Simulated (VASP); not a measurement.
Write the native input for VASP 6.6.1 that does the following.

```yaml
Task: relaxation of cell and atoms
Functional: LDA
Potentials_or_basis: VASP PAW LDA potentials, release 64 (Ti_sv)
Cutoff: 500 eV
k_mesh: 8 × 8 × 5
Occupations: fermi-dirac, width 0.1 eV
Spin: no spin polarisation
Dipole_correction: no
Further_INCAR_settings: ALGO = Normal; EDIFF = 1e-07; IBRION = 2; EDIFFG = -0.01; NSW = 80; ISIF = 3
```

The structure of Ti lies in POSCAR:

```
Ti
1.0
    2.9500000000      0.0000000000      0.0000000000
   -1.4750000000      2.5547749400      0.0000000000
    0.0000000000      0.0000000000      4.6800000000
Ti
2
Direct
    0.3333333327      0.6666666654      0.2500000000
    0.6666666673      0.3333333346      0.7500000000
```

One way to write it, as run:

INCAR

```
ALGO = Normal
EDIFF = 1E-7
EDIFFG = -0.01
ENCUT = 500
GGA = CA
GGA_COMPAT = False
IBRION = 2
ISIF = 3
ISMEAR = -1
LASPH = True
LCHARG = False
LREAL = False
LWAVE = False
NELM = 120
NELMIN = 4
NSW = 80
PREC = Accurate
SIGMA = 0.1
```

KPOINTS

```
k-points
0
Gamma
  8 8 5
```

Potentials or basis: VASP PAW LDA potentials, release 64 (Ti_sv).

The run is started by

```console
$ cat potpaw_LDA.64/Ti_sv/POTCAR > POTCAR
$ mpirun -np 1 vasp_std > vasp.out
```

It gave:

The relaxed volume is 16.11 Å³/atom, the relaxed cell is a = 2.863 Å, b = 2.863 Å, c = 4.538 Å, α = 90.00°, β = 90.00°, γ = 120.00° and the space group after relaxing (to 0.1 Å) is P6_3/mmc (No. 194). The energy gained by relaxing is 49.9 meV/atom and the ionic steps are 6. The pressure after relaxing is 0.0 GPa. The band gap on the k mesh is zero (bands 12 and 13 overlap by 0.97 eV).

Wall time 94 s on 1 thread of Intel(R) Xeon(R) Processor (Emerald Rapids), with other jobs on the host, peak memory 0.15 GiB.
